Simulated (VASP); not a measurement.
A run of VASP 6.6.1:

File POSCAR:

```
CdSe
1.0
    0.0000000000      3.0677809647      3.0677809647
    3.0677809647      0.0000000000      3.0677809647
    3.0677809647      3.0677809647      0.0000000000
Cd Se
1 1
Direct
    0.0000000000      0.0000000000      0.0000000000
    0.2500000000      0.2500000000      0.2500000000
```

The input INCAR.step1:

```
PREC     = Accurate       # precision mode
ENCUT    = 500            # plane-wave cutoff, eV
EDIFF    = 1E-8           # SCF threshold, eV
ISMEAR   = 0              # smearing method
SIGMA    = 0.01           # smearing width, eV
LREAL    = F              # projectors in reciprocal space
LASPH    = T              # aspherical terms in the spheres
NELM     = 100            # most SCF steps
ALGO     = Normal         # electronic algorithm
LWAVE    = T              # write WAVECAR
LCHARG   = F              # write CHGCAR
GGA      = PS             # functional
```

The input INCAR.step2:

```
PREC     = Accurate       # precision mode
ENCUT    = 500            # plane-wave cutoff, eV
EDIFF    = 1E-8           # SCF threshold, eV
ISMEAR   = 0              # smearing method
SIGMA    = 0.01           # smearing width, eV
LREAL    = F              # projectors in reciprocal space
LASPH    = T              # aspherical terms in the spheres
NELM     = 1              # most SCF steps
ALGO     = Exact          # electronic algorithm
LWAVE    = T              # write WAVECAR
LCHARG   = F              # write CHGCAR
GGA      = PS             # functional
NBANDS   = 160            # bands
LOPTICS  = T              # frequency-dependent dielectric function
ISTART   = 1
```

INCAR.step3

```
PREC     = Accurate       # precision mode
ENCUT    = 500            # plane-wave cutoff, eV
EDIFF    = 1E-8           # SCF threshold, eV
ISMEAR   = 0              # smearing method
SIGMA    = 0.01           # smearing width, eV
LREAL    = F              # projectors in reciprocal space
LASPH    = T              # aspherical terms in the spheres
ALGO     = EVGW0          # electronic algorithm
LWAVE    = F              # write WAVECAR
LCHARG   = F              # write CHGCAR
GGA      = PS             # functional
NELMGW   = 1            
NBANDS   = 160            # bands
ENCUTGW  = 60.0           # cutoff of the response function
NOMEGA   = 48             # frequency points
PRECFOCK = Fast         
ISTART   = 1            
NBANDSGW = 17
```

KPOINTS

```
regular mesh
0
Gamma
  4 4 4
```

Potentials or basis: VASP PAW PBE potentials, release 64 (Cd_GW, Se_GW).

Launch:

```console
$ cat potpaw_PBE.64/Cd_GW/POTCAR potpaw_PBE.64/Se_GW/POTCAR > POTCAR
$ cp INCAR.step1 INCAR
$ mpirun -np 1 vasp_std > vasp.out
$ cp INCAR.step2 INCAR
$ mpirun -np 1 vasp_std > vasp.out
$ cp INCAR.step3 INCAR
$ mpirun -np 1 vasp_std > vasp.out
```

Hardware: 1 thread of Intel(R) Xeon(R) Platinum 8559C (Emerald Rapids), with other jobs on the host.

**Question.** Estimate the wall time of this run.

**Answer.** It took 3.5 min on 1 thread of Intel(R) Xeon(R) Platinum 8559C (Emerald Rapids), on a shared host, peak memory 0.63 GiB. Counts: k points 8.
